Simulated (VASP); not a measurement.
A run of VASP 6.6.1 is set up as follows.

The input INCAR:

```
PREC = Accurate ; ENCUT = 600
EDIFF = 1E-6 ; ISMEAR = -1
SIGMA = 0.05 ; LREAL = False
LASPH = True ; NELM = 120
ALGO = Normal ; ISIF = 2
LWAVE = False ; LCHARG = False
GGA = CA ; NBANDS = 13
GGA_COMPAT = False
```

File KPOINTS:

```
regular mesh
0
Gamma
  8 8 6
```

The input POSCAR:

```
O
1.0
    2.8514000000     -1.6624200000      0.0000000000
    2.8514000000      1.6624200000      0.0000000000
   -2.3944900000      0.0000000000      3.6470500000
O
2
Direct
    0.0254500000      0.0254500000      0.1555700000
    0.9745500000      0.9745500000      0.8444300000
```

Potentials or basis: VASP PAW LDA potentials, release 64 (O).

Run with:

```console
$ cat potpaw_LDA.64/O/POTCAR > POTCAR
$ mpirun -np 1 vasp_std > vasp.out
```

(1) Estimate the pressure.

(2) Predict the band gap on the k mesh.

(3) What does it give for the largest force?

## Answers

(1) -4.3 GPa.

(2) zero (bands 6 and 7 overlap by 0.33 eV).

(3) 0.156 eV/Å.

Caveat: the standard files for N, O and F lose accuracy on very short bonds; spin is off for a triplet molecule; the cell stands under tension.

Time and hardware: the LDA single point behind this (2 atoms in its input) took 47 s of wall time on one MPI rank of Intel Xeon 8481C. The host was shared with other jobs, which can slow a run.
